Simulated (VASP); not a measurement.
Li2RuN2: single point with LDA

Crystal: Li2RuN2.

```xyz
5
Lattice="3.1642 0.0158 0.0158 -1.5684 2.7324 0.0058 0.0261 0.0261 5.2115" Properties=species:S:1:pos:R:3 pbc="T T T"
Li    1.5961    0.9307    1.8895
Li    0.0258    1.8435    3.3435
Ru    0.0000    0.0000    0.0000
N     1.6072    0.9419    4.1138
N     0.0147    1.8324    1.1192
```

```json
{
  "Program": "VASP 6.6.1",
  "Task": "single point",
  "Functional": "LDA",
  "Potentials or basis": "VASP PAW LDA potentials, release 64 (Li_sv, Ru_pv, N)",
  "Cutoff": "520 eV",
  "k mesh": "13 × 13 × 7",
  "Occupations": "methfessel-paxton, width 0.15 eV",
  "Spin": "no spin polarisation",
  "Dipole correction": "no",
  "Further INCAR settings": "ALGO = Normal; EDIFF = 1e-06; NBANDS = 23"
}
```

* Largest force: 0.613 eV/Å
* Band gap on the k mesh: zero (bands 15 and 16 overlap by 0.51 eV)

Forces on the atoms (eV/Å):
```
Li   0.013 -0.010 -0.171
Li  -0.013  0.010  0.171
Ru   0.000  0.000  0.000
N   -0.001  0.013  0.613
N    0.001 -0.013 -0.613
```

Levels at points of the mesh, in eV from the Fermi level:
| k point | band 11 | band 12 | band 13 | band 14 | band 15 | band 16 | band 17 | band 18 | band 19 | band 20 |
| --- | --- | --- | --- | --- | --- | --- | --- | --- | --- | --- |
| (0.00, 0.00, 0.00) | -1.82 | -1.76 | -1.34 | -1.25 | -1.24 | -0.36 | 3.10 | 3.17 | 4.36 | 7.29 |

Wall time 5.8 min on 1 thread of Intel Xeon 8481C, with other jobs on the host, peak memory 0.6 GiB.
